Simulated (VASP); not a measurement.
OsIF, 3 atoms in the cell. The cell holds a slab with vacuum, 3 atoms: a = 3.770 Å, b = 3.770 Å, c = 29.527 Å, α = 90.00°, β = 90.00°, γ = 120.00°. 

```yaml
Program: VASP 6.6.1
Task: single point
Functional: LDA
Potentials_or_basis: VASP PAW LDA potentials, release 64 (Os, F, I)
Cutoff: 520 eV
k_mesh: 12 × 12 × 1
Occupations: gaussian, width 0.01 eV
Spin: no spin polarisation
Dipole_correction: yes
Further_INCAR_settings: ALGO = Normal; EDIFF = 1e-06; NBANDS = 18
```

Potentials or basis: VASP PAW LDA potentials, release 64 (Os, F, I).

Command:

```console
$ cat potpaw_LDA.64/Os/POTCAR potpaw_LDA.64/F/POTCAR potpaw_LDA.64/I/POTCAR > POTCAR
$ mpirun -np 1 vasp_std > vasp.out
```

Hardware: 1 thread of Intel(R) Xeon(R) 6975P-C (Granite Rapids) (shared host).

How long does it take, and how much memory?

Wall time 94 s on 1 thread of Intel(R) Xeon(R) 6975P-C (Granite Rapids) (shared host), peak memory 0.42 GiB. Counts: scf iterations 25, k points 19.
